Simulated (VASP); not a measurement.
# Zr2Cl (I4/mmm) in VASP: single point with PBE

Aim: the single point of Zr2Cl with PBE.

Program: VASP 6.6.1. These are calculated values, not measurements. Logs are shortened: lines on timing, memory, paths and dates and some standing lists are left out, and cuts for length are marked.

## 1. The cell of the first run

It takes space group I4/mmm (No. 139, tetragonal). The conventional cell has a = 7.389 Å, b = 7.389 Å, c = 7.576 Å, α = 90.00°, β = 90.00°, γ = 90.00°. Within 3.4 Å of Zr (site symmetry m2m) lie 2 Cl at 2.51 Å and 3 Zr at 2.89 to 3.30 Å. Within 3.3 Å of Cl (site symmetry -4m2) lie 4 Zr at 2.51 Å.

The cell was generated, and may not be a known phase.

## 2. Single point, PBE

The input, INCAR:

```
ALGO = Normal
EDIFF = 1E-6
ENCUT = 500
GGA = PE
GGA_COMPAT = False
ISIF = 2
ISMEAR = 0
LASPH = True
LCHARG = False
LREAL = False
LWAVE = False
NBANDS = 40
NELM = 120
PREC = Accurate
SIGMA = 0.2
```

The input, KPOINTS:

```
k-points
0
Gamma
  4 4 4
```

The input, POSCAR:

```
Zr2Cl
1.0
   -3.6942631977      3.6942631977      3.7882176326
    3.6942631977     -3.6942631977      3.7882176326
    3.6942631977      3.6942631977     -3.7882176326
Zr Cl
4 2
Direct
    0.0000000000      0.2765310762      0.2765310762
    0.0000000000      0.7234689238      0.7234689238
    0.2765310762      0.0000000000      0.2765310762
    0.7234689238      0.0000000000      0.7234689238
    0.7500000000      0.2500000000      0.5000000000
    0.2500000000      0.7500000000      0.5000000000
```

Potentials or basis: VASP PAW PBE potentials, release 64 (Zr_sv, Cl).

On the command line:

```
cat potpaw_PBE.64/Zr_sv/POTCAR potpaw_PBE.64/Cl/POTCAR > POTCAR
mpirun -np 1 vasp_std > vasp.out
```

OUTCAR:

```text
EDIFF = 1E-6
   ENCUT = 500
   GGA = PE
   ISIF = 2
   ISMEAR = 0
   LASPH = True
   LREAL = False
   NELM = 120
   PREC = Accurate

 ion  position               nearest neighbor table
   1  0.000  0.277  0.277-   6 2.51   5 2.51   3 2.89   4 2.89   2 3.30
   2  0.000  0.723  0.723-   5 2.51   6 2.51   3 2.89   4 2.89   1 3.30
   3  0.277  0.000  0.277-   5 2.51   6 2.51   1 2.89   2 2.89   4 3.30
   4  0.723  0.000  0.723-   6 2.51   5 2.51   1 2.89   2 2.89   3 3.30
   5  0.750  0.250  0.500-   2 2.51   3 2.51   1 2.51   4 2.51
   6  0.250  0.750  0.500-   1 2.51   4 2.51   3 2.51   2 2.51

  LATTYP: Found a body centered tetragonal cell.
 ALAT       =     7.3885263954
 C/A-ratio  =     1.0254325233

  Lattice vectors:

 A1 = (  -3.6942631977,   3.6942631977,   3.7882176326)
 A2 = (   3.6942631977,  -3.6942631977,   3.7882176326)
 A3 = (   3.6942631977,   3.6942631977,  -3.7882176326)

Analysis of symmetry for initial positions (statically):
=====================================================================
 Subroutine PRICEL returns:
 Original cell was already a primitive cell.

 Routine SETGRP: Setting up the symmetry group for a
 body centered tetragonal supercell.

 Subroutine GETGRP returns: Found 16 space group operations
 (whereof 16 operations were pure point group operations)
 out of a pool of 16 trial point group operations.

The static configuration has the point symmetry D_4h.

Analysis of symmetry for dynamics (positions and initial velocities):
=====================================================================
 Subroutine PRICEL returns:
 Original cell was already a primitive cell.

 Routine SETGRP: Setting up the symmetry group for a
 body centered tetragonal supercell.

 Subroutine GETGRP returns: Found 16 space group operations
 (whereof 16 operations were pure point group operations)
 out of a pool of 16 trial point group operations.

The dynamic configuration has the point symmetry D_4h.

 Subroutine INISYM returns: Found 16 space group operations
 (whereof 16 operations are pure point group operations),
 and found     1 'primitive' translations

----------------------------------------------------------------------------------------

                                     Primitive cell

  volume of cell :     206.8000

  direct lattice vectors                    reciprocal lattice vectors
[... 85 lines left out ...]
   EDIFFG = 0.1E-04   stopping-criterion for IOM
   NSW    =      0    number of steps for IOM
   IBRION =     -1    ionic relax: 0-MD 1-quasi-New 2-CG
   NFREE  =      0    steps in history (QN), initial steepest desc. (CG)
   ISIF   =      2    stress and relaxation
   ISYM   =      2    0-nonsym 1-usesym 2-fastsym
   POTIM  = 0.5000    time-step for ionic-motion
   TEBEG  =    0.0;   TEEND  =   0.0 temperature during run
   PSTRESS=    0.0 pullay stress
   NELECT =      62.0000    total number of electrons
   NUPDOWN=      -1.0000    fix difference up-down
   EMIN   =  10.00;   EMAX   =-10.00  energy-range for DOS
   EFERMI =   0.00;   METHOD = LEGACY
   ISMEAR =     0;   SIGMA  =   0.20  broadening in eV -4-tet -1-fermi 0-gaus
   EFERMI_NEDOS =   21; number of points for ismear=-14 and -15
   IALGO  =     38    algorithm
   IMIX   =      4    mixing-type and parameters
     AMIX     =   0.40;   BMIX     =  1.00
     AMIX_MAG =   1.60;   BMIX_MAG =  1.00
  volume/ion in A,a.u.               =      34.47       232.59
  Fermi-wavevector in a.u.,A,eV,Ry     =   1.095692  2.070558 16.334355  1.200541
  Thomas-Fermi vector in A             =   2.232020
   LORBIT       =      0    0 simple, 1 ext, 2 COOP (PROOUT), +10 PAW based schemes
   GGA     = PE    functional components
   LHFCALC =     F    Hartree Fock is set to
   AEXX    =    0.0000 exact exchange contribution
   IVDW    =     0    specifies the selected vdW correction
   LEPSILON=     F    determine dielectric tensor
   LRPA    =     F    only Hartree local field effects (RPA)
 non-spin polarized calculation
 Gauss-broadening in eV      SIGMA  =   0.20
  energy-cutoff  :      500.00
  volume of cell :      206.80
 maximum number of plane-waves:      5266
   NGX = 23   NGY = 23   NGZ = 23

 number of electron      61.9999998 magnetization

 Free energy of the ion-electron system (eV)
  ---------------------------------------------------
  ext. energy  EPLUGINS =         0.00000000
  ---------------------------------------------------
  free energy    TOTEN  =       -34.18381308 eV

  energy without entropy =      -33.98855336  energy(sigma->0) =      -34.08618322

 E-fermi :   4.0173     XC(G=0):  -8.2549

 val. band max:        4.0124643869   @ k =  -0.2500   0.2500   0.0000
 cond. band min:       4.0526558973   @ k =  -0.2500   0.5000   0.2500
 fundamental gap:      0.0401915104
 Fermi energy:         4.0172756704

 k-point     1 :       0.0000    0.0000    0.0000
  band No.  band energies     occupation
      1     -45.0345      2.00000
      2     -44.9419      2.00000
      3     -44.9419      2.00000
      4     -44.8894      2.00000
      5     -23.5157      2.00000
      6     -23.2976      2.00000
[... 548 lines left out ...]
     39       5.8905      0.00000
     40       6.6431      0.00000

------------------------ aborting loop because EDIFF is reached ----------------------------------------

  FORCE on cell =-STRESS in cart. coord.  units (eV):
  Direction    XX          YY          ZZ          XY          YZ          ZX
  --------------------------------------------------------------------------------------
  -------------------------------------------------------------------------------------
  Total        0.2573658      0.2573658      0.4064079      0.0000000     -0.0000000      0.0000000
  in kB        1.9939342      1.9939342      3.1486338      0.0000000     -0.0000000      0.0000000
  external PRESSURE =       2.3788341 kB  Pullay stress =       0.0000000 kB

 VOLUME and BASIS-vectors are now :
 -----------------------------------------------------------------------------
  energy-cutoff  :      500.00
  volume of cell :      206.80
      direct lattice vectors                 reciprocal lattice vectors
    -3.694263198  3.694263198  3.788217633     0.000000000  0.135344986  0.131988193
     3.694263198 -3.694263198  3.788217633     0.135344986  0.000000000  0.131988193
     3.694263198  3.694263198 -3.788217633     0.135344986  0.135344986  0.000000000

 POSITION                                       TOTAL-FORCE (eV/Angst)
 -----------------------------------------------------------------------------------
      2.04316      0.00000      0.00000         0.007720      0.000000      0.000000
      5.34537      0.00000      0.00000        -0.007720     -0.000000     -0.000000
      0.00000      2.04316      0.00000         0.000000      0.007720      0.000000
      0.00000      5.34537      0.00000         0.000000     -0.007720     -0.000000
      0.00000      3.69426      1.89411         0.000000      0.000000     -0.000000
      3.69426      0.00000      1.89411         0.000000     -0.000000     -0.000000
 -----------------------------------------------------------------------------------
    total drift:                               -0.000000     -0.000000      0.000000

  FREE ENERGIE OF THE ION-ELECTRON SYSTEM (eV)
  ---------------------------------------------------
  free  energy   TOTEN  =       -34.1838130751 eV

  energy  without entropy=      -33.9885533638  energy(sigma->0) =      -34.08618322
```

OSZICAR:

```text
N       E                     dE             d eps       ncg     rms          rms(c)
DAV:   1     0.614544544848E+03    0.61454E+03   -0.30314E+04  1080   0.138E+03
DAV:   2     0.240366706665E+02   -0.59051E+03   -0.57575E+03  1256   0.397E+02
DAV:   3    -0.303666043137E+02   -0.54403E+02   -0.52588E+02  1640   0.948E+01
DAV:   4    -0.351339748216E+02   -0.47674E+01   -0.46915E+01  1696   0.256E+01
DAV:   5    -0.353615745191E+02   -0.22760E+00   -0.22708E+00  1544   0.467E+00    0.189E+01
DAV:   6    -0.343077029851E+02    0.10539E+01   -0.21922E+00  1272   0.717E+00    0.927E+00
DAV:   7    -0.341809840622E+02    0.12672E+00   -0.12107E+00  1536   0.456E+00    0.187E+00
DAV:   8    -0.341850355713E+02   -0.40515E-02   -0.19769E-01  1400   0.217E+00    0.497E-01
DAV:   9    -0.341833045970E+02    0.17310E-02   -0.24187E-02  1256   0.828E-01    0.287E-01
DAV:  10    -0.341837736823E+02   -0.46909E-03   -0.32761E-03  1488   0.306E-01    0.475E-02
DAV:  11    -0.341837725038E+02    0.11785E-05   -0.21889E-04  1504   0.577E-02    0.245E-02
DAV:  12    -0.341837932858E+02   -0.20782E-04   -0.45486E-05  1344   0.309E-02    0.125E-02
DAV:  13    -0.341838093382E+02   -0.16052E-04   -0.27489E-05  1264   0.207E-02    0.511E-03
DAV:  14    -0.341838122533E+02   -0.29151E-05   -0.39757E-06  1008   0.631E-03    0.284E-03
DAV:  15    -0.341838130751E+02   -0.82180E-06   -0.21656E-06   944   0.374E-03
   1 F= -.34183813E+02 E0= -.34086183E+02  d E =-.195260E+00
```

Run time: 3.1 min. Hardware: 1 thread of Intel Xeon 8481C, shared host; peak memory 0.35 GiB.

Results:

```
Free energy            : -34.1838 eV
Pressure               : 0.2 GPa
Largest force          : 0.008 eV/Å
Band gap on the k mesh : zero (bands 31 and 32 overlap by 0.40 eV)
```

Forces on the atoms (eV/Å):
```
Zr   0.008  0.000  0.000
Zr  -0.008  0.000  0.000
Zr   0.000  0.008  0.000
Zr   0.000 -0.008  0.000
Cl   0.000  0.000  0.000
Cl   0.000  0.000  0.000
```

The gap in the log of VASP goes by the Fermi energy; the results here count the filled bands.